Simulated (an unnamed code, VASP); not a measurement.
# CaSe: VASP beside the unnamed code

File POSCAR:

```
CaSe
1.0
    0.0000000000      2.9972104638      2.9573152465
    2.9972104638      0.0000000000      2.9573152465
    2.9972104638      2.9972104638      0.0000000000
Ca Se
1 1
Direct
    0.0000000000      0.0000000000      0.0000000000
    0.5000000000      0.5000000000      0.5000000000
```

File INCAR.step1:

```
SYSTEM = CaSe
  PREC = Accurate
  ENCUT = 520
  ISMEAR = 0
  SIGMA = 0.01
  LREAL = .False.
  LASPH = .True.
  NELM = 60
  NBANDS = 15
  GGA = PE
  ALGO = Normal
  EDIFF = 1E-4
  LWAVE = .True.
  LCHARG = .False.
```

File INCAR.step2:

```
SYSTEM = CaSe
  PREC = Accurate
  ENCUT = 520
  EDIFF = 1E-6
  ISMEAR = 0
  SIGMA = 0.01
  LREAL = .False.
  LASPH = .True.
  NELM = 60
  ALGO = Normal
  ISIF = 2
  LWAVE = .False.
  LCHARG = .False.
  METAGGA = R2SCAN
  LMIXTAU = .True.
  NBANDS = 15
  ISTART = 1
```

The input KPOINTS:

```
regular mesh
0
Gamma
  8 8 8
  0 0 0
```

Input for the unnamed code:

```yaml
crystal:
  lattice:
    - [0.0, 2.9972104638, 2.9573152465]
    - [2.9972104638, 0.0, 2.9573152465]
    - [2.9972104638, 2.9972104638, 0.0]
  atoms:
    - { symbol: Ca, position: [0.0, 0.0, 0.0] }
    - { symbol: Se, position: [0.5, 0.5, 0.5] }
kpoints:
  mp_grid: { grid: [8, 8, 8] }
  band_path:
    path:
      - [0.0, 0.0, 0.0]
      - [0.5, 0.0, 0.5]
      - [0.625, 0.25, 0.625]
      - [0.375, 0.375, 0.75]
      - [0.5, 0.5, 0.5]
      - [0.5, 0.25, 0.75]
      - [0.5, 0.5, 0.0]
    npoints: 1
hamiltonian:
  xc: r2scan
scf:
  occupations: { method: fixed }
  n_extra_bands: 4
output:
  forces: true
  stress: true
  eigenvalues: true
```

Change from the starting cell: epitaxial_xy strain +1.0%.

Alike in both runs: task single point; functional r2SCAN; k mesh 8 × 8 × 8; no spin polarisation.

|  | VASP | unnamed code |
| --- | --- | --- |
| version | VASP 6.6.1 | unnamed code |
| potentials or method | VASP PAW PBE potentials, release 64 (Ca_sv, Se) | plane waves, PAW |
| plane-wave cutoff (eV) | 520 | 500 |
| occupations | gaussian, width 0.01 eV | fixed |
| valence electrons in the cell | 16 | 26 |

VASP gave:

| Quantity | Value |
| --- | --- |
| gap on the k mesh at the Fermi level (eV) | 2.55 |
| pressure (GPa) | -0.6 |
| traceless stress, the component that is largest in VASP (GPa) | 0.83 |

Question: What did the unnamed code give for the same quantities?

Answer: gap on the k mesh at the Fermi level (eV): 2.55; pressure (GPa): -0.8; traceless stress, the component that is largest in VASP (GPa): 0.81.

VASP's potentials were made for PBE, not for r2SCAN. VASP's potentials hold 16 valence electrons a cell and the unnamed code's 26, so a difference there can come from the potentials and not from the codes.

How long it took:

|  | VASP | unnamed code |
| --- | --- | --- |
| wall time | not given | 16 s |
| run on | 1 core | 4 threads |
| processor | Intel Xeon Platinum 8559C (Emerald Rapids) | Intel Xeon at 2.5 GHz (Skylake/Cascade Lake) |
| launch command | `mpirun -np 1 vasp_std > vasp.out` | `dft run input.yaml --threads 4 --pin off --max-ram 4608MiB --backend cpu --events-out ev --progress --plain --runs-dir out` |

Each run was timed once on a host shared with other jobs, which can slow it. A run may also have computed things that aren't shown. The unnamed code was a development build. These times show the scale of the cost.
